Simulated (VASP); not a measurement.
A run of VASP 6.6.1 is set up as follows.

Contents of INCAR:

```
SYSTEM = InP
PREC = Accurate
ENCUT = 500
EDIFF = 1E-8
ISMEAR = 0
SIGMA = 0.01
LREAL = .False.
LASPH = .True.
NELM = 120
ALGO = Normal
ISIF = 2
LWAVE = .False.
LCHARG = .False.
NBANDS = 16
IBRION = 8
NSW = 1
LEPSILON = .True.
GGA_COMPAT = .False.
```

Contents of KPOINTS:

```
Automatic mesh
0
Gamma
  10 10 10
  0 0 0
```

POSCAR

```
InP
1.0
    0.0000000000      2.9135471974      2.9135471974
    2.9135471974      0.0000000000      2.9135471974
    2.9135471974      2.9135471974      0.0000000000
In P
1 1
Direct
    0.0000000000      0.0000000000      0.0000000000
    0.2500000000      0.2500000000      0.2500000000
```

Potentials or basis: VASP PAW LDA potentials, release 64 (In_d, P).

The run is started by

```console
$ cat potpaw_LDA.64/In_d/POTCAR potpaw_LDA.64/P/POTCAR > POTCAR
$ mpirun -np 1 vasp_std > vasp.out
```

Q: Estimate the electronic dielectric tensor (diagonal).

A: 14.34.

Q: Estimate the Born charges (mean of the diagonal).

A: In +2.52; P -2.52 e.

Q: Predict the highest phonon frequency at Γ, LO-TO splitting left out.

A: 303 cm⁻¹.

Phonon frequencies in cm⁻¹ (negative: imaginary):
```csv
q point,frequencies
"(0.000, 0.000, 0.000)",0 0 0 303 303 303
```

Run time: the LDA phonon run behind this took 23 min on one MPI rank of Intel Xeon 8259CL. The host was shared with other jobs, which can slow a run.
